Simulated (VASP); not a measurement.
# CaI (P-6m2) in VASP: a series of runs

CaI is run at these levels: PBE; tasks: single point, relaxation of cell and atoms.

Program: VASP 6.6.1. These are calculated values, not measurements. Logs are shortened: lines on timing, memory, paths and dates and some standing lists are left out, and cuts for length are marked.

### Step 1. The cell of the first run

The structure is hexagonal, space group P-6m2 (No. 187). The conventional cell has a = 3.827 Å, b = 3.827 Å, c = 4.195 Å, α = 90.00°, β = 90.00°, γ = 120.00°. Within 4.0 Å of Ca (site symmetry -6m2) lie 6 I at 3.05 Å and 6 Ca at 3.83 Å. Within 4.0 Å of I (site symmetry -6m2) lie 6 Ca at 3.05 Å and 6 I at 3.83 Å.

### Step 2. Single point, PBE

Input file INCAR:

```
PREC = Accurate
ENCUT = 500
EDIFF = 1E-6
ISMEAR = -1
SIGMA = 0.1
LREAL = False
LASPH = True
NELM = 120
ALGO = Normal
ISIF = 2
LWAVE = False
LCHARG = False
GGA = PE
NBANDS = 16
GGA_COMPAT = False
```

Input file KPOINTS:

```
Automatic mesh
0
Gamma
  8 8 7
```

Input file POSCAR:

```
CaI
1.0
    3.8269379110      0.0000000000      0.0000000000
   -1.9134689555      3.3142254496      0.0000000000
    0.0000000000      0.0000000000      4.1954913904
Ca I
1 1
Direct
    0.0000000000      0.0000000000      0.5000000000
    0.6666666667      0.3333333333      0.0000000000
```

Potentials or basis: VASP PAW PBE potentials, release 64 (Ca_sv, I).

Started as:

```bash
$ cat potpaw_PBE.64/Ca_sv/POTCAR potpaw_PBE.64/I/POTCAR > POTCAR
$ mpirun -np 1 vasp_std > vasp.out
```

OUTCAR:

```text
PREC = Accurate
   ENCUT = 500
   EDIFF = 1E-6
   ISMEAR = -1
   LREAL = False
   LASPH = True
   NELM = 120
   ISIF = 2
   GGA = PE

 ion  position               nearest neighbor table
   1  0.000  0.000  0.500-   2 3.05   2 3.05   2 3.05   2 3.05   2 3.05   2 3.05
   2  0.667  0.333  0.000-   1 3.05   1 3.05   1 3.05   1 3.05   1 3.05   1 3.05

  LATTYP: Found a hexagonal cell.
 ALAT       =     3.8269379110
 C/A-ratio  =     1.0963050585

  Lattice vectors:

 A1 = (   3.8269379110,   0.0000000000,   0.0000000000)
 A2 = (  -1.9134689555,   3.3142254496,   0.0000000000)
 A3 = (   0.0000000000,   0.0000000000,   4.1954913904)

Analysis of symmetry for initial positions (statically):
=====================================================================
 Subroutine PRICEL returns:
 Original cell was already a primitive cell.

 Routine SETGRP: Setting up the symmetry group for a
 hexagonal supercell.

 Subroutine GETGRP returns: Found 12 space group operations
 (whereof 12 operations were pure point group operations)
 out of a pool of 24 trial point group operations.

The static configuration has the point symmetry D_3h.

Analysis of symmetry for dynamics (positions and initial velocities):
=====================================================================
 Subroutine PRICEL returns:
 Original cell was already a primitive cell.

 Routine SETGRP: Setting up the symmetry group for a
 hexagonal supercell.

 Subroutine GETGRP returns: Found 12 space group operations
 (whereof 12 operations were pure point group operations)
 out of a pool of 24 trial point group operations.

The dynamic configuration has the point symmetry D_3h.

 Subroutine INISYM returns: Found 12 space group operations
 (whereof 12 operations are pure point group operations),
 and found     1 'primitive' translations

----------------------------------------------------------------------------------------

                                     Primitive cell

  volume of cell :      53.2128

  direct lattice vectors                    reciprocal lattice vectors
     3.826937911  0.000000000  0.000000000     0.261305520  0.150864812  0.000000000
    -1.913468955  3.314225450  0.000000000     0.000000000  0.301729624  0.000000000
     0.000000000  0.000000000  4.195491390     0.000000000  0.000000000  0.238351103

  length of vectors
     3.826937911  3.826937911  4.195491390     0.301729624  0.301729624  0.238351103

  position of ions in fractional coordinates (direct lattice)
     0.000000000  0.000000000  0.500000000
     0.666666667  0.333333333  0.000000000

  ion indices of the primitive-cell ions
   primitive index   ion index
                 1           1
                 2           2

----------------------------------------------------------------------------------------

 KPOINTS: Automatic mesh

Automatic generation of k-mesh.
 Grid dimensions read from file:
 generate k-points for:    8    8    7

 Generating k-lattice:

  Cartesian coordinates                     Fractional coordinates (reciprocal lattice)
     0.032663190  0.018858102  0.000000000     0.125000000  0.000000000  0.000000000
     0.000000000  0.037716203  0.000000000     0.000000000  0.125000000  0.000000000
     0.000000000  0.000000000  0.034050158     0.000000000  0.000000000  0.142857143

  Length of vectors
     0.037716203  0.037716203  0.034050158

  Shift w.r.t. Gamma in fractional coordinates (k-lattice)
     0.000000000  0.000000000  0.000000000

 Subroutine IBZKPT returns following result:
 ===========================================

 Found     40 irreducible k-points:

 Following reciprocal coordinates:
            Coordinates               Weight
  0.000000  0.000000  0.000000      1.000000
  0.125000  0.000000  0.000000      6.000000
  0.250000  0.000000  0.000000      6.000000
  0.375000  0.000000  0.000000      6.000000
  0.500000  0.000000  0.000000      3.000000
  0.125000  0.125000  0.000000      6.000000
[... 16 lines left out ...]
  0.250000  0.000000  0.285714     12.000000
  0.375000  0.000000  0.285714     12.000000
 [... further k-points ...]
   k-points           NKPTS =     40   k-points in BZ     NKDIM =     40   number of bands    NBANDS=     16
   number of dos      NEDOS =    301   number of ions     NIONS =      2
   total plane-waves  NPLWV =  25088
   dimension x,y,z NGX =    28 NGY =   28 NGZ =   32
   dimension x,y,z NGXF=    56 NGYF=   56 NGZF=   64
   ions per type =               1   1
   NGX,Y,Z   is equivalent  to a cutoff of  12.16, 12.16, 12.68 a.u.
   NGXF,Y,Z  is equivalent  to a cutoff of  24.33, 24.33, 25.36 a.u.
 SYSTEM =  unknown system
   PREC   = accura    normal or accurate (medium, high low for compatibility)
   ISTART =      0    job   : 0-new  1-cont  2-samecut
   ICHARG =      2    charge: 1-file 2-atom 10-const
   ISPIN  =      1    spin polarized calculation?
   LNONCOLLINEAR =      F non collinear calculations
   LSORBIT =      F    spin-orbit coupling
   LASPH  =      T    aspherical Exc in radial PAW
   ENCUT  =  500.0 eV  36.75 Ry    6.06 a.u.   6.98  6.98  7.65*2*pi/ulx,y,z
   NELM   =    120;   NELMIN=  2; NELMDL= -5     # of ELM steps
   EDIFF  = 0.1E-05   stopping-criterion for ELM
   LREAL  =      F    real-space projection
   EDIFFG = 0.1E-04   stopping-criterion for IOM
   NSW    =      0    number of steps for IOM
   IBRION =     -1    ionic relax: 0-MD 1-quasi-New 2-CG
   NFREE  =      0    steps in history (QN), initial steepest desc. (CG)
   ISIF   =      2    stress and relaxation
   ISYM   =      2    0-nonsym 1-usesym 2-fastsym
   POTIM  = 0.5000    time-step for ionic-motion
   TEBEG  =    0.0;   TEEND  =   0.0 temperature during run
   PSTRESS=    0.0 pullay stress
   NELECT =      17.0000    total number of electrons
   NUPDOWN=      -1.0000    fix difference up-down
   EMIN   =  10.00;   EMAX   =-10.00  energy-range for DOS
   EFERMI =   0.00;   METHOD = LEGACY
   ISMEAR =    -1;   SIGMA  =   0.10  broadening in eV -4-tet -1-fermi 0-gaus
   EFERMI_NEDOS =   21; number of points for ismear=-14 and -15
   IALGO  =     38    algorithm
   IMIX   =      4    mixing-type and parameters
     AMIX     =   0.40;   BMIX     =  1.00
     AMIX_MAG =   1.60;   BMIX_MAG =  1.00
  volume/ion in A,a.u.               =      26.61       179.55
  Fermi-wavevector in a.u.,A,eV,Ry     =   1.119143  2.114874 17.041049  1.252482
  Thomas-Fermi vector in A             =   2.255780
   LORBIT       =      0    0 simple, 1 ext, 2 COOP (PROOUT), +10 PAW based schemes
   GGA     = PE    functional components
   LHFCALC =     F    Hartree Fock is set to
   AEXX    =    0.0000 exact exchange contribution
   IVDW    =     0    specifies the selected vdW correction
   LEPSILON=     F    determine dielectric tensor
   LRPA    =     F    only Hartree local field effects (RPA)
 non-spin polarized calculation
  energy-cutoff  :      500.00
  volume of cell :       53.21
 maximum number of plane-waves:      1363
 NGX is ok and might be reduce to    28

 number of electron      16.9999998 magnetization

 Free energy of the ion-electron system (eV)
  ---------------------------------------------------
  ext. energy  EPLUGINS =         0.00000000
  ---------------------------------------------------
  free energy    TOTEN  =        -5.07023747 eV

  energy without entropy =       -5.00479411  energy(sigma->0) =       -5.03751579

 E-fermi :   7.6007     XC(G=0):  -9.7400

 val. band max:        7.5712211197   @ k =   0.3750   0.2500   0.4286
 cond. band min:       7.6647556046   @ k =   0.3750   0.1250   0.0000
 fundamental gap:      0.0935344849
 Fermi energy:         7.6007362041

 k-point     1 :       0.0000    0.0000    0.0000
  band No.  band energies     occupation
      1     -34.0013      2.00000
      2     -15.1509      2.00000
      3     -15.0020      2.00000
      4     -15.0020      2.00000
      5      -8.2618      2.00000
      6       2.7150      2.00000
[... 8 lines left out ...]
     15      13.1858      0.00000
     16      13.7293      0.00000

 k-point     2 :       0.1250    0.0000    0.0000
  band No.  band energies     occupation
      1     -33.9990      2.00000
      2     -15.1455      2.00000
      3     -15.0333      2.00000
      4     -15.0082      2.00000
      5      -8.1391      2.00000
      6       2.7135      2.00000
[... 8 lines left out ...]
     15      12.9128      0.00000
     16      14.2532      0.00000

 k-point     3 :       0.2500    0.0000    0.0000
  band No.  band energies     occupation
      1     -33.9936      2.00000
      2     -15.1323      2.00000
      3     -15.1067      2.00000
      4     -15.0231      2.00000
      5      -7.8219      2.00000
      6       1.8720      2.00000
[... 8 lines left out ...]
     15      13.4116      0.00000
     16      14.5837      0.00000

 k-point     4 :       0.3750    0.0000    0.0000
  band No.  band energies     occupation
      1     -33.9882      2.00000
      2     -15.1778      2.00000
      3     -15.1192      2.00000
      4     -15.0378      2.00000
      5      -7.4658      2.00000
      6       0.7374      2.00000
[... 8 lines left out ...]
     15      13.3741      0.00000
     16      14.4942      0.00000
[... 324 lines left out ...]
 k-point    22 :       0.1250    0.0000    0.2857
  band No.  band energies     occupation
      1     -33.9971      2.00000
      2     -15.2188      2.00000
      3     -15.0259      2.00000
      4     -15.0040      2.00000
      5      -7.8610      2.00000
      6       1.1018      2.00000
[... 8 lines left out ...]
     15      13.1670      0.00000
     16      14.6302      0.00000

 k-point    23 :       0.2500    0.0000    0.2857
  band No.  band energies     occupation
      1     -33.9918      2.00000
      2     -15.1944      2.00000
      3     -15.0916      2.00000
      4     -15.0180      2.00000
      5      -7.6361      2.00000
      6       1.3787      2.00000
[... 8 lines left out ...]
     15      13.1715      0.00000
     16      14.9488      0.00000

 k-point    24 :       0.3750    0.0000    0.2857
  band No.  band energies     occupation
      1     -33.9865      2.00000
      2     -15.1729      2.00000
      3     -15.1528      2.00000
      4     -15.0319      2.00000
      5      -7.3846      2.00000
      6       0.9999      2.00000
[... 8 lines left out ...]
     15      12.9702      0.00000
     16      14.4732      0.00000

 [... further k-points ...]

------------------------ aborting loop because EDIFF is reached ----------------------------------------

  FORCE on cell =-STRESS in cart. coord.  units (eV):
  Direction    XX          YY          ZZ          XY          YZ          ZX
  --------------------------------------------------------------------------------------
  -------------------------------------------------------------------------------------
  Total        3.3560201      3.3560201      3.3729064     -0.0000000      0.0000000      0.0000000
  in kB      101.0459335    101.0459335    101.5543602     -0.0000000      0.0000000      0.0000000
  external PRESSURE =     101.2154091 kB  Pullay stress =       0.0000000 kB

 VOLUME and BASIS-vectors are now :
 -----------------------------------------------------------------------------
  energy-cutoff  :      500.00
  volume of cell :       53.21
      direct lattice vectors                 reciprocal lattice vectors
     3.826937911  0.000000000  0.000000000     0.261305520  0.150864812  0.000000000
    -1.913468955  3.314225450  0.000000000     0.000000000  0.301729624  0.000000000
     0.000000000  0.000000000  4.195491390     0.000000000  0.000000000  0.238351103

 POSITION                                       TOTAL-FORCE (eV/Angst)
 -----------------------------------------------------------------------------------
      0.00000      0.00000      2.09775        -0.000000      0.000000      0.000000
      1.91347      1.10474      0.00000         0.000000      0.000000      0.000000
 -----------------------------------------------------------------------------------
    total drift:                               -0.000000      0.000000      0.000000

  FREE ENERGIE OF THE ION-ELECTRON SYSTEM (eV)
  ---------------------------------------------------
  free  energy   TOTEN  =        -5.0702374675 eV

  energy  without entropy=       -5.0047941067  energy(sigma->0) =       -5.03751579
```

Wall time 22 s (1 thread of Intel Xeon 8481C, shared host); peak memory 0.18 GiB.

What came out:

```
Free energy            : -5.0702 eV
Pressure               : 10.1 GPa
Band gap on the k mesh : zero (an odd number of electrons rules out a gap without spin polarisation)
```

Caveat: the cell stands under pressure; spin-orbit coupling is left out, which moves the levels of the heavy elements; an odd number of electrons without spin polarisation forces a metal; a magnetic or distorted state may lie lower.

(Continued in part 2 of 2.)

The gap in the log of VASP goes by the Fermi energy; the results here count the filled bands.